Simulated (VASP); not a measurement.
# Fe: electric field gradients with PBE

Fe:

```
Fe
1.0
     2.41428    0.00000    0.00000
     0.00000    2.41428    0.00000
     0.00000    0.00000    2.41428
Fe
1
Direct
  0.00000 0.00000 0.00000
```

This cell differs from its parent crystal: volume scaled by 1.06.

```yaml
Program: VASP 6.6.1
Task: electric field gradients
Functional: PBE
Potentials_or_basis: VASP PAW PBE potentials, release 64 (Fe)
Cutoff: 520 eV
k_mesh: 18 × 18 × 18
Occupations: fermi-dirac, width 0.03 eV
Spin: collinear spin, ferromagnetic start
Starting_moments: "[3.0] μB"
Dipole_correction: no
Further_INCAR_settings: ALGO = Normal; EDIFF = 1e-08; NBANDS = 14
```

```json
{"Pressure": "-6.2 GPa", "Net moment": "2.52 μB per cell", "Site moments": "Fe +2.51 μB", "Valence electrons inside the program's atomic spheres": "Fe 7.08"}
```

Levels at points of the mesh, in eV from the Fermi level:
Spin up:
```
           k point  band 2  band 3  band 4  band 5  band 6  band 7  band 8  band 9
(0.00, 0.00, 0.00)   -3.76   -3.76   -0.72   -0.72   -0.72   17.97   17.97   17.97
(0.50, 0.00, 0.00)   -3.31   -1.82   -1.82   -1.04   -0.62    3.75   22.21   24.77
(0.50, 0.50, 0.00)   -2.90   -1.60   -1.60    0.54    4.81    4.81   10.58   11.04
(0.50, 0.50, 0.50)   -3.77   -3.77    0.61    0.61   11.09   11.09   11.09   12.53
```
Spin down:
| k point | band 1 | band 2 | band 3 | band 4 | band 5 | band 6 | band 7 | band 8 |
| --- | --- | --- | --- | --- | --- | --- | --- | --- |
| (0.00, 0.00, 0.00) | -7.23 | -2.13 | -2.13 | 2.40 | 2.40 | 2.40 | 18.59 | 18.59 |
| (0.50, 0.00, 0.00) | -2.84 | -1.58 | -0.91 | 1.07 | 1.08 | 2.52 | 5.31 | 22.10 |
| (0.50, 0.50, 0.00) | -2.73 | -1.25 | 1.36 | 1.36 | 2.68 | 5.18 | 5.18 | 11.54 |
| (0.50, 0.50, 0.50) | -1.43 | -1.43 | -1.43 | 2.75 | 2.75 | 11.75 | 11.75 | 11.75 |

Wall time 95 s on 1 thread of Intel Xeon 8259CL (shared host), peak memory 0.18 GiB.

Caveat: without QUAD_EFG the Cq values of the log hold for a quadrupole moment of 1 mb, not for the nuclei.
